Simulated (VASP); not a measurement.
The system is Ni.

```
CELL_PARAMETERS angstrom
0.00000 1.76194 1.76194
1.76194 0.00000 1.76194
1.76194 1.76194 0.00000
ATOMIC_POSITIONS crystal
Ni 0.00000 0.00000 0.00000
```

| Item | Value |
| --- | --- |
| Program | VASP 6.6.1 |
| Task | relaxation of cell and atoms |
| Functional | PBEsol |
| Potentials or basis | VASP PAW PBE potentials, release 64 (Ni) |
| Cutoff | 600 eV |
| k mesh | 15 × 15 × 15 |
| Occupations | fermi-dirac, width 0.1 eV |
| Spin | no spin polarisation |

At the start: pressure -11.2 GPa; volume 10.94 Å³/atom.

Question: Where does the relaxation end?

Answer: Over 3 steps the energy falls by 22.0 meV/atom and the volume is 10.35 Å³/atom (-5.4 %); space group Fm-3m (No. 225, to 0.05 Å).

Step by step:
```csv
step,energy change (eV),largest force (eV/Å),pressure (GPa),volume (Å³)
1,0.0000,0.0000,-11.16,10.94
2,0.0029,0.0000,14.83,9.78
3,-0.0220,0.0000,-0.12,10.35
```

Final structure:
```
Ni
1.0
     0.00000    1.72968    1.72968
     1.72968    0.00000    1.72968
     1.72968    1.72968    0.00000
Ni
1
Direct
  0.00000 0.00000 0.00000
```

Caveat: the PAW data sets were made with another functional, which shifts forces and pressure a little; the run has no spin polarisation.

The PBEsol cell relaxation behind this took 16 s of wall time on one MPI rank of AMD EPYC 9R45 (Zen 5). Command: `mpirun -np 1 vasp_std > vasp.out`. The host was shared with other jobs, which can slow a run.
